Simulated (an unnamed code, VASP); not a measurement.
# Two plane-wave programs on HfSnO4

```
Hf Sn O
1.0
     3.86559    0.00000    0.00000
     0.00000    3.86559    0.00000
     0.00000    0.00000    5.61894
Hf Sn O
1 1 4
Direct
  0.00000 0.00000 0.00000
  0.50000 0.50000 0.50000
  0.00000 0.50000 0.69721
  0.50000 0.00000 0.80279
  0.50000 0.00000 0.30279
  0.00000 0.50000 0.19721
```

Alike in both runs: task relaxation of cell and atoms; functional PBE; k mesh 4 × 4 × 4; occupations gaussian, width 0.1 eV; no spin polarisation.

|  | VASP | unnamed code |
| --- | --- | --- |
| version | VASP 6.6.1 | unnamed code |
| potentials or method | VASP PAW PBE potentials, release 64 (Hf_pv, Sn_d, O), cutoff 600 eV | scalar-relativistic, plane waves, PAW |
| valence electrons in the cell | 48 | 64 |

```tsv
	VASP	unnamed code	unnamed code less VASP
gap on the k mesh at the Fermi level, each at its own relaxed structure (eV)	1.78	1.78	-0.001
relaxed volume (Å³/atom)	11.59	11.72	+0.128
relaxed length of the cell vector where the two differ most in proportion (Å)	5.392	5.427	+0.0350
```

VASP's potentials hold 48 valence electrons a cell and the unnamed code's 64, so a difference there can come from the potentials and not from the codes.

Neither program's run includes spin-orbit coupling. Noted on VASP's run: the volume moved by over 15 %.

Time and hardware:

|  | VASP | unnamed code |
| --- | --- | --- |
| wall time | not given | 27 s |
| run on | 1 core | 1 thread |
| processor | Intel Xeon 6975P-C (Granite Rapids) | Intel Xeon 6975P-C (Granite Rapids) |
| launch command | `mpirun -np 1 vasp_std > vasp.out` | `dft run input.yaml --threads 1 --pin off --max-ram 2560MiB --backend cpu --events-out ev --progress --plain --runs-dir out` |

Each time is that of a single run on a host shared with other jobs, which can slow it. The unnamed code's time covers its whole relaxation, of 9 steps. The unnamed code was a development build.
